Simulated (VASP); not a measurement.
# NaF (P6_3/mmc) in VASP: a series of runs

The runs below take NaF through single point, with PBE-based screened hybrid with 35 % exact exchange, HSE06.

Program: VASP 6.6.1. These are calculated values, not measurements. Logs are shortened: lines on timing, memory, paths and dates and some standing lists are left out, and cuts for length are marked.

## Step 1: The cell of the first run

It takes space group P6_3/mmc (No. 194, hexagonal). Conventional cell: a = 3.868 Å, b = 3.868 Å, c = 4.551 Å, α = 90.00°, β = 90.00°, γ = 120.00°. Within 3.0 Å of Na (site symmetry -6m2) lie 5 F at 2.23 to 2.28 Å. F (site symmetry -6m2) has 5 Na at 2.23 to 2.28 Å within 3.0 Å.

## Step 2: Single point, PBE-based screened hybrid with 35 % exact exchange

File POSCAR:

```
NaF
1.0
    3.8680668539      0.0000000000      0.0000000000
   -1.9340334270      3.3498441590      0.0000000000
    0.0000000000      0.0000000000      4.5514116987
Na F
2 2
Direct
    0.3333333333      0.6666666667      0.2500000000
    0.6666666667      0.3333333333      0.7500000000
    0.6666666667      0.3333333333      0.2500000000
    0.3333333333      0.6666666667      0.7500000000
```

File INCAR.step1:

```
ALGO = Normal
EDIFF = 1E-5
ENCUT = 520
GGA = PE
ISIF = 2
ISMEAR = 0
KPAR = 2
LASPH = T
LCHARG = F
LREAL = F
LWAVE = T
NBANDS = 22
NELM = 60
PREC = Accurate
SIGMA = 0.01
```

File INCAR.step2:

```
AEXX = 0.35
ALGO = Normal
EDIFF = 1E-7
ENCUT = 520
GGA = PE
HFSCREEN = 0.2078
ISIF = 2
ISMEAR = 0
ISTART = 1
KPAR = 2
LASPH = T
LCHARG = F
LHFCALC = T
LREAL = F
LWAVE = F
NBANDS = 22
NELM = 60
PREC = Accurate
PRECFOCK = Normal
SIGMA = 0.01
```

File KPOINTS:

```
k-points
0
Gamma
  6 6 4
```

Potentials or basis: VASP PAW PBE potentials, release 64 (Na_pv, F).

Launch:

```
$ cat potpaw_PBE.64/Na_pv/POTCAR potpaw_PBE.64/F/POTCAR > POTCAR
$ cp INCAR.step1 INCAR
$ mpirun -np 2 vasp_std > vasp.out
$ cp INCAR.step2 INCAR
$ mpirun -np 2 vasp_std > vasp.out
```

OUTCAR:

```text
AEXX = 0.35
   EDIFF = 1E-7
   ENCUT = 520
   GGA = PE
   HFSCREEN = 0.2078
   ISIF = 2
   ISMEAR = 0
   ISTART = 1
   LASPH = T
   LHFCALC = T
   LREAL = F
   NELM = 60
   PREC = Accurate
   PRECFOCK = Normal

 ion  position               nearest neighbor table
   1  0.333  0.667  0.250-   3 2.23   3 2.23   3 2.23   4 2.28   4 2.28
   2  0.667  0.333  0.750-   4 2.23   4 2.23   4 2.23   3 2.28   3 2.28
   3  0.667  0.333  0.250-   1 2.23   1 2.23   1 2.23   2 2.28   2 2.28
   4  0.333  0.667  0.750-   2 2.23   2 2.23   2 2.23   1 2.28   1 2.28

  LATTYP: Found a hexagonal cell.
 ALAT       =     3.8680668539
 C/A-ratio  =     1.1766631422

  Lattice vectors:

 A1 = (   3.8680668539,   0.0000000000,   0.0000000000)
 A2 = (  -1.9340334270,   3.3498441590,   0.0000000000)
 A3 = (   0.0000000000,   0.0000000000,   4.5514116987)

Analysis of symmetry for initial positions (statically):
=====================================================================
 Subroutine PRICEL returns:
 Original cell was already a primitive cell.

 Routine SETGRP: Setting up the symmetry group for a
 hexagonal supercell.

 Subroutine GETGRP returns: Found 24 space group operations
 (whereof 12 operations were pure point group operations)
 out of a pool of 24 trial point group operations.

The static configuration has the point symmetry D_3d.
 The point group associated with its full space group is D_6h.

Analysis of symmetry for dynamics (positions and initial velocities):
=====================================================================
 Subroutine PRICEL returns:
 Original cell was already a primitive cell.

 Routine SETGRP: Setting up the symmetry group for a
 hexagonal supercell.

 Subroutine GETGRP returns: Found 24 space group operations
 (whereof 12 operations were pure point group operations)
 out of a pool of 24 trial point group operations.

The dynamic configuration has the point symmetry D_3d.
 The point group associated with its full space group is D_6h.

 Subroutine INISYM returns: Found 24 space group operations
 (whereof 12 operations are pure point group operations),
 and found     1 'primitive' translations

----------------------------------------------------------------------------------------

                                     Primitive cell

  volume of cell :      58.9746

  direct lattice vectors                    reciprocal lattice vectors
     3.868066854  0.000000000  0.000000000     0.258527073  0.149260675  0.000000000
    -1.934033427  3.349844159  0.000000000     0.000000000  0.298521350  0.000000000
     0.000000000  0.000000000  4.551411699     0.000000000  0.000000000  0.219712051

  length of vectors
     3.868066854  3.868066854  4.551411699     0.298521350  0.298521350  0.219712051

  position of ions in fractional coordinates (direct lattice)
     0.333333333  0.666666667  0.250000000
     0.666666667  0.333333333  0.750000000
     0.666666667  0.333333333  0.250000000
     0.333333333  0.666666667  0.750000000

  ion indices of the primitive-cell ions
   primitive index   ion index
                 1           1
                 2           2
                 3           3
                 4           4

----------------------------------------------------------------------------------------

 KPOINTS: k-points

Automatic generation of k-mesh.
 Grid dimensions read from file:
 generate k-points for:    6    6    4

 Generating k-lattice:

  Cartesian coordinates                     Fractional coordinates (reciprocal lattice)
     0.043087845  0.024876779  0.000000000     0.166666667 -0.000000000  0.000000000
     0.000000000  0.049753558  0.000000000     0.000000000  0.166666667  0.000000000
     0.000000000  0.000000000  0.054928013     0.000000000  0.000000000  0.250000000

  Length of vectors
     0.049753558  0.049753558  0.054928013

  Shift w.r.t. Gamma in fractional coordinates (k-lattice)
     0.000000000  0.000000000  0.000000000

 Subroutine IBZKPT returns following result:
 ===========================================

 Found     21 irreducible k-points:

 Following reciprocal coordinates:
            Coordinates               Weight
  0.000000  0.000000  0.000000      1.000000
  0.166667 -0.000000  0.000000      6.000000
  0.333333  0.000000  0.000000      6.000000
  0.500000  0.000000  0.000000      3.000000
  0.166667  0.166667  0.000000      6.000000
  0.333333  0.166667  0.000000     12.000000
[... 13 lines left out ...]
  0.333333  0.166667  0.500000     12.000000
  0.333333  0.333333  0.500000      2.000000
   k-points           NKPTS =     21   k-points in BZ     NKDIM =    144   number of bands    NBANDS=     22
   number of dos      NEDOS =    301   number of ions     NIONS =      4
   total plane-waves  NPLWV =  32400
   dimension x,y,z NGX =    30 NGY =   30 NGZ =   36
   dimension x,y,z NGXF=    60 NGYF=   60 NGZF=   72
   ions per type =               2   2
   NGX,Y,Z   is equivalent  to a cutoff of  12.89, 12.89, 13.15 a.u.
   NGXF,Y,Z  is equivalent  to a cutoff of  25.79, 25.79, 26.30 a.u.
 SYSTEM =  unknown system
   PREC   = accura    normal or accurate (medium, high low for compatibility)
   ISTART =      1    job   : 0-new  1-cont  2-samecut
   ICHARG =      0    charge: 1-file 2-atom 10-const
   ISPIN  =      1    spin polarized calculation?
   LNONCOLLINEAR =      F non collinear calculations
   LSORBIT =      F    spin-orbit coupling
   LASPH  =      T    aspherical Exc in radial PAW
   ENCUT  =  520.0 eV  38.22 Ry    6.18 a.u.   7.19  7.19  8.46*2*pi/ulx,y,z
   NELM   =     60;   NELMIN=  2; NELMDL=  0     # of ELM steps
   EDIFF  = 0.1E-06   stopping-criterion for ELM
   LREAL  =      F    real-space projection
   EDIFFG = 0.1E-05   stopping-criterion for IOM
   NSW    =      0    number of steps for IOM
   IBRION =     -1    ionic relax: 0-MD 1-quasi-New 2-CG
   NFREE  =      0    steps in history (QN), initial steepest desc. (CG)
   ISIF   =      2    stress and relaxation
   ISYM   =      3    0-nonsym 1-usesym 2-fastsym
   POTIM  = 0.5000    time-step for ionic-motion
   TEBEG  =    0.0;   TEEND  =   0.0 temperature during run
   PSTRESS=    0.0 pullay stress
   NELECT =      28.0000    total number of electrons
   NUPDOWN=      -1.0000    fix difference up-down
   EMIN   =  10.00;   EMAX   =-10.00  energy-range for DOS
   EFERMI =   0.00;   METHOD = LEGACY
   ISMEAR =     0;   SIGMA  =   0.01  broadening in eV -4-tet -1-fermi 0-gaus
   EFERMI_NEDOS =   21; number of points for ismear=-14 and -15
   IALGO  =     38    algorithm
   IMIX   =      1    mixing-type and parameters
     AMIX     =   0.40;   BMIX     =  1.00
     AMIX_MAG =   1.60;   BMIX_MAG =  1.00
  volume/ion in A,a.u.               =      14.74        99.49
  Fermi-wavevector in a.u.,A,eV,Ry     =   1.277142  2.413449 22.192359  1.631092
  Thomas-Fermi vector in A             =   2.409759
   LORBIT       =      0    0 simple, 1 ext, 2 COOP (PROOUT), +10 PAW based schemes
   GGA     = PE    functional components
   LHFCALC =     T    Hartree Fock is set to
   PRECFOCK=normal    Normal, Fast or Accurate (Low or Medium for compatibility)
   ENCUT4O =  -1.0   cutoff for four orbital integrals eV
   NKREDX  =     1    reduce k-point grid by
   NKREDY  =     1    reduce k-point grid by
   NKREDZ  =     1    reduce k-point grid by
   AEXX    =    0.3500 exact exchange contribution
   HFSCREEN=    0.2078 screening length (either q_TF or 0.3 A-1)
   HFSCREENC=   0.2078 screening length for correlation (either q_TF or 0.3 A-1)
   ENCUTFOCK=  -1.0 apply spherical cutoff to Coloumb kernel
   IVDW    =     0    specifies the selected vdW correction
   LEPSILON=     F    determine dielectric tensor
   LRPA    =     F    only Hartree local field effects (RPA)
 non-spin polarized calculation
 Gauss-broadening in eV      SIGMA  =   0.01
  energy-cutoff  :      520.00
  volume of cell :       58.97
 maximum number of plane-waves:      1604
 NGX is ok and might be reduce to    30

 number of electron      27.9999991 magnetization

 Free energy of the ion-electron system (eV)
  ---------------------------------------------------
  ext. energy  EPLUGINS =         0.00000000
  ---------------------------------------------------
  free energy    TOTEN  =       -21.89090827 eV

  energy without entropy =      -21.89090827  energy(sigma->0) =      -21.89090827

 E-fermi :  -5.0785     XC(G=0):  -6.1347

 val. band max:       -5.1252755149   @ k =   0.0000   0.0000   0.0000
 cond. band min:       3.4303760475   @ k =   0.0000   0.0000   0.0000
 fundamental gap:      8.5556515624
 Fermi energy:        -5.0785425784

 k-point     1 :       0.0000    0.0000    0.0000
  band No.  band energies     occupation
      1     -26.4144      2.00000
      2     -26.1953      2.00000
      3     -26.1690      2.00000
      4     -26.1502      2.00000
      5     -26.1502      2.00000
      6     -26.1027      2.00000
[... 14 lines left out ...]
     21      16.5365      0.00000
     22      16.5365      0.00000

 k-point     2 :       0.1667   -0.0000    0.0000
  band No.  band energies     occupation
      1     -26.5881      2.00000
      2     -26.4702      2.00000
      3     -26.1869      2.00000
      4     -26.1550      2.00000
      5     -26.1023      2.00000
      6     -26.0733      2.00000
[... 14 lines left out ...]
     21      15.6279      0.00000
     22      15.8204      0.00000

 k-point     3 :       0.3333    0.0000    0.0000
  band No.  band energies     occupation
      1     -26.7672      2.00000
      2     -26.7034      2.00000
      3     -26.1657      2.00000
      4     -26.1639      2.00000
      5     -26.1022      2.00000
      6     -26.0915      2.00000
[... 14 lines left out ...]
     21      14.3715      0.00000
     22      14.7904      0.00000
[... 401 lines left out ...]
 k-point    20 :       0.3333    0.1667    0.5000
  band No.  band energies     occupation
      1     -27.0142      2.00000
      2     -27.0142      2.00000
      3     -26.1396      2.00000
      4     -26.1396      2.00000
      5     -26.0773      2.00000
      6     -26.0773      2.00000
[... 14 lines left out ...]
     21      17.0407      0.00000
     22      17.0407      0.00000

 k-point    21 :       0.3333    0.3333    0.5000
  band No.  band energies     occupation
      1     -27.0388      2.00000
      2     -27.0388      2.00000
      3     -26.1452      2.00000
      4     -26.1452      2.00000
      5     -26.0732      2.00000
      6     -26.0732      2.00000
[... 14 lines left out ...]
     21      18.1479      0.00000
     22      18.1479      0.00000

------------------------ aborting loop because EDIFF is reached ----------------------------------------

  FORCE on cell =-STRESS in cart. coord.  units (eV):
  Direction    XX          YY          ZZ          XY          YZ          ZX
  --------------------------------------------------------------------------------------
  -------------------------------------------------------------------------------------
  Total        0.2129828      0.2129828      0.2842059     -0.0000000      0.0000000     -0.0000000
  in kB        5.7861601      5.7861601      7.7210951     -0.0000000      0.0000000     -0.0000000
  external PRESSURE =       6.4311384 kB  Pullay stress =       0.0000000 kB

 VOLUME and BASIS-vectors are now :
 -----------------------------------------------------------------------------
  energy-cutoff  :      520.00
  volume of cell :       58.97
      direct lattice vectors                 reciprocal lattice vectors
     3.868066854  0.000000000  0.000000000     0.258527073  0.149260675  0.000000000
    -1.934033427  3.349844159  0.000000000     0.000000000  0.298521350  0.000000000
     0.000000000  0.000000000  4.551411699     0.000000000  0.000000000  0.219712051

 POSITION                                       TOTAL-FORCE (eV/Angst)
 -----------------------------------------------------------------------------------
     -0.00000      2.23323      1.13785         0.000000     -0.000000     -0.000000
      1.93403      1.11661      3.41356         0.000000      0.000000     -0.000000
      1.93403      1.11661      1.13785        -0.000000      0.000000      0.000000
     -0.00000      2.23323      3.41356         0.000000     -0.000000      0.000000
 -----------------------------------------------------------------------------------
    total drift:                                0.000000      0.000000      0.000000

  FREE ENERGIE OF THE ION-ELECTRON SYSTEM (eV)
  ---------------------------------------------------
  free  energy   TOTEN  =       -21.8909082722 eV

  energy  without entropy=      -21.8909082722  energy(sigma->0) =      -21.89090827
```

Run time: 65 min. Hardware: 2 MPI ranks of Intel Xeon Platinum 8175M at 2.50GHz (Skylake/Cascade Lake), shared host; peak memory 0.29 GiB.

Results:

```
Free energy            : -21.8909 eV
Pressure               : 0.6 GPa
Band gap on the k mesh : 8.56 eV
```

Stress tensor (GPa, compression positive):
```
0.58 0.00 0.00
0.00 0.58 0.00
0.00 0.00 0.77
```

Levels at points of the mesh, in eV from the valence-band top:
```
           k point  band 12  band 13  band 14  band 15  band 16  band 17
(0.00, 0.00, 0.00)    -0.30    -0.30     0.00     8.56    15.96    16.08
(0.50, 0.00, 0.00)    -0.63    -0.38    -0.18    11.66    13.61    15.85
(0.00, 0.00, 0.50)    -0.48    -0.48    -0.48    10.90    10.90    19.61
(0.50, 0.00, 0.50)    -0.50    -0.27    -0.27    12.77    12.77    15.74
```

Caveat: the PAW data sets were made with another functional, which shifts forces and pressure a little.

## Step 3: Single point, HSE06

POSCAR is that of step 2.

File INCAR.step1:

```
PREC = Accurate
ENCUT = 520
EDIFF = 1E-5
ISMEAR = -1
SIGMA = 0.001
LREAL = F
LASPH = T
NELM = 80
ALGO = Normal
ISIF = 2
LWAVE = T
NBANDS = 22
GGA = PE
KPAR = 2
```

File INCAR.step2:

```
PREC = Accurate
ENCUT = 520
EDIFF = 1E-7
ISMEAR = -1
SIGMA = 0.001
LREAL = F
LASPH = T
NELM = 80
ALGO = Normal
ISIF = 2
LWAVE = F
LCHARG = T
GGA = PE
LHFCALC = T
HFSCREEN = 0.2079
PRECFOCK = Normal
LVHAR = T
NBANDS = 22
ISTART = 1
KPAR = 2
```

File KPOINTS:

```
Automatic mesh
0
Gamma
  6 6 4
```

Potentials or basis: VASP PAW PBE potentials, release 64 (Na_pv, F).

Launch:

```
$ cat potpaw_PBE.64/Na_pv/POTCAR potpaw_PBE.64/F/POTCAR > POTCAR
$ cp INCAR.step1 INCAR
$ mpirun -np 2 vasp_std > vasp.out
$ cp INCAR.step2 INCAR
$ mpirun -np 2 vasp_std > vasp.out
```

Wall time 67 min (2 MPI ranks of Intel Xeon Platinum 8175M at 2.50GHz (Skylake/Cascade Lake), shared host); peak memory 0.29 GiB.

Results (log left out):

```
Free energy            : -20.4543 eV
Pressure               : 1.1 GPa
Band gap on the k mesh : 7.72 eV
```

Stress tensor (GPa, compression positive):
```
1.04 0.00 0.00
0.00 1.04 0.00
0.00 0.00 1.36
```

Levels at points of the mesh, in eV from the valence-band top:
```tsv
k point	band 12	band 13	band 14	band 15	band 16	band 17
(0.00, 0.00, 0.00)	-0.30	-0.30	0.00	7.72	15.06	15.19
(0.50, 0.00, 0.00)	-0.63	-0.38	-0.18	10.84	12.68	15.00
(0.00, 0.00, 0.50)	-0.47	-0.47	-0.47	10.05	10.05	18.69
(0.50, 0.00, 0.50)	-0.50	-0.27	-0.27	11.94	11.94	14.79
```

Caveat: the PAW data sets were made with another functional, which shifts forces and pressure a little.
